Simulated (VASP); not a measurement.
The system is CoO.

```
Co O
1.0
     0.00000    2.14671    2.14671
     2.14671    0.00000    2.14671
     2.14671    2.14671    0.00000
Co O
1 1
Direct
  0.00000 0.00000 0.00000
  0.50000 0.50000 0.50000
```

| Item | Value |
| --- | --- |
| Program | VASP 6.6.1 |
| Task | relaxation of cell and atoms |
| Functional | PBE |
| Potentials or basis | VASP PAW PBE potentials, release 64 (Co, O) |
| Cutoff | 600 eV |
| k mesh | 9 × 9 × 9 |
| Occupations | fermi-dirac, width 0.0176 eV |
| Spin | collinear spin, ferromagnetic start |
| Starting moments | [3.0, 0.0] μB |

At the start: pressure -5.8 GPa; volume 9.89 Å³/atom.

Task: How do energy, volume and symmetry change on relaxing?

Result: Over 3 steps the energy falls by 7.4 meV/atom and the volume is 9.50 Å³/atom (-4.0 %); space group Fm-3m (No. 225, to 0.1 Å) before and after; moment 2.80 μB per cell.

The path:
| step | energy change (eV) | largest force (eV/Å) | pressure (GPa) | volume (Å³) |
| --- | --- | --- | --- | --- |
| 1 | 0.0000 | 0.0000 | -5.82 | 19.79 |
| 2 | -0.0137 | 0.0000 | 1.84 | 18.77 |
| 3 | -0.0149 | 0.0000 | -0.14 | 18.99 |

Final structure:
```xyz
2
Lattice="0.0000 2.1176 2.1176 2.1176 0.0000 2.1176 2.1176 2.1176 0.0000" Properties=species:S:1:pos:R:3 pbc="T T T"
Co    0.0000    0.0000    0.0000
O     2.1176    2.1176    2.1176
```

Caveat: a cell with one magnetic atom can't hold antiferromagnetic order, which such compounds often take.

Time and hardware: the PBE cell relaxation behind this (2 atoms in its input) took 42 s of wall time on one MPI rank of Intel Xeon 8481C. Command: `mpirun -np 1 vasp_std > vasp.out`. The host was shared, so the time is rough.
